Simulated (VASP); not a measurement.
YSb:

```
Y Sb
1.0
     0.00000    3.10215    3.10215
     3.10215    0.00000    3.10215
     3.10215    3.10215    0.00000
Y Sb
1 1
Direct
  0.50000 0.50000 0.50000
  0.00000 0.00000 0.00000
```

```yaml
Program: VASP 6.6.1
Task: relaxation of cell and atoms
Functional: LDA
Potentials_or_basis: VASP PAW LDA potentials, release 64 (Y_sv, Sb)
Cutoff: 500 eV
k_mesh: 12 × 12 × 12
Occupations: gaussian, width 0.1 eV
Spin: no spin polarisation
```

At the start: pressure -4.1 GPa; volume 29.85 Å³/atom.

Q: Where does the relaxation end?

A: Over 3 steps the energy falls by 26.9 meV/atom and the volume is 27.89 Å³/atom (-6.6 %); space group Fm-3m (No. 225, to 0.1 Å) before and after.

The path:
```csv
step,energy change (eV),largest force (eV/Å),pressure (GPa),volume (Å³)
1,0.0000,0.0000,-4.14,59.71
2,-0.0281,0.0000,3.47,53.28
3,-0.0539,0.0000,-0.02,55.78
```

Final structure:
```
Y Sb
1.0
     0.00000    3.03257    3.03257
     3.03257    0.00000    3.03257
     3.03257    3.03257    0.00000
Y Sb
1 1
Cartesian
  3.0326 3.0326 3.0326
  0.0000 0.0000 0.0000
```

The LDA cell relaxation behind this (2 atoms in its input) took 64 s on one MPI rank of Intel Xeon 8481C. The command was `mpirun -np 1 vasp_std > vasp.out`. The host was shared with other jobs.
